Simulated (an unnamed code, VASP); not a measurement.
**Two plane-wave programs on GaN**

INCAR

```
SYSTEM = GaN
PREC = Accurate
ENCUT = 520
EDIFF = 1E-6
ISMEAR = 0
SIGMA = 0.04
LREAL = .FALSE.
LASPH = .TRUE.
NELM = 120
ALGO = Normal
ISIF = 2
LWAVE = .FALSE.
LCHARG = .FALSE.
LDIPOL = .TRUE.
IDIPOL = 3
DIPOL = 0.5 0.5 0.641
GGA = PE
IVDW = 13
NBANDS = 16
GGA_COMPAT = .FALSE.
NELMDL = -8
```

Contents of KPOINTS:

```
regular mesh
0
G
  12 12 1
  0 0 0
```

Contents of POSCAR:

```
GaN
1.0
    3.2593039841      0.0000000000      0.0000000000
   -1.6296519921      2.8226400489      0.0000000000
    0.0000000000      0.0000000000     21.3200000000
Ga N
1 1
Direct
    0.3333333333      0.6666666667      0.6400378144
    0.0000000000      0.0000000000      0.6422699580
```

Input for the unnamed code:

```yaml
crystal:
  lattice:
    - [3.2593039841, 0.0, 0.0]
    - [-1.6296519921, 2.8226400489, 0.0]
    - [0.0, 0.0, 21.32]
  atoms:
    - { symbol: Ga, position: [0.3333333333, 0.6666666667, 0.6400378144] }
    - { symbol: "N", position: [0.0, 0.0, 0.642269958] }
basis:
  ecutwfc: 420
kpoints:
  mp_grid: { grid: [12, 12, 1] }
hamiltonian:
  xc: pbe
  dispersion: d4
scf:
  occupations: { method: gaussian, width: 0.04 }
  n_extra_bands: 6
  max_iter: 160
output:
  forces: true
  eigenvalues: true
  write_density: true
  write_potential: true
  elf: true
  volumetric_format: npy
efield:
  axis: 3
  dipole_correction: true
```

Alike in both runs: task single point; functional PBE; dispersion D4; k mesh 12 × 12 × 1; occupations gaussian, width 0.04 eV; no spin polarisation.

```csv
,VASP,unnamed code
version,VASP 6.6.1,unnamed code
potentials or method,"VASP PAW PBE potentials, release 64 (Ga_d, N), cutoff 520 eV","scalar-relativistic, plane waves, PAW"
valence electrons in the cell,18,18
```

|  | VASP | unnamed code | unnamed code less VASP |
| --- | --- | --- | --- |
| gap on the k mesh at the Fermi level (eV) | 1.88 | 1.88 | 0.000 |
| least direct gap on the mesh (eV) | 2.29 | 2.28 | -0.009 |
| rms of the force components (eV/Å) | 0.105 | 0.103 | -0.0015 |

Atom by atom the forces differ by 0.001 eV/Å (rms over components). The unnamed code's warnings: xc potential rough in thin density.

How long it took:

- unnamed code: 3.5 s of wall time on 2 threads of an Intel Xeon Platinum 8488C (Sapphire Rapids), started by `dft run input.yaml --threads 2 --pin off --max-ram 5120MiB --backend cpu --events-out ev --progress --plain --runs-dir out`.

Each time is that of a single run on a host shared with other jobs, which can slow it. A run may also have computed things that aren't shown. The unnamed code was a development build.
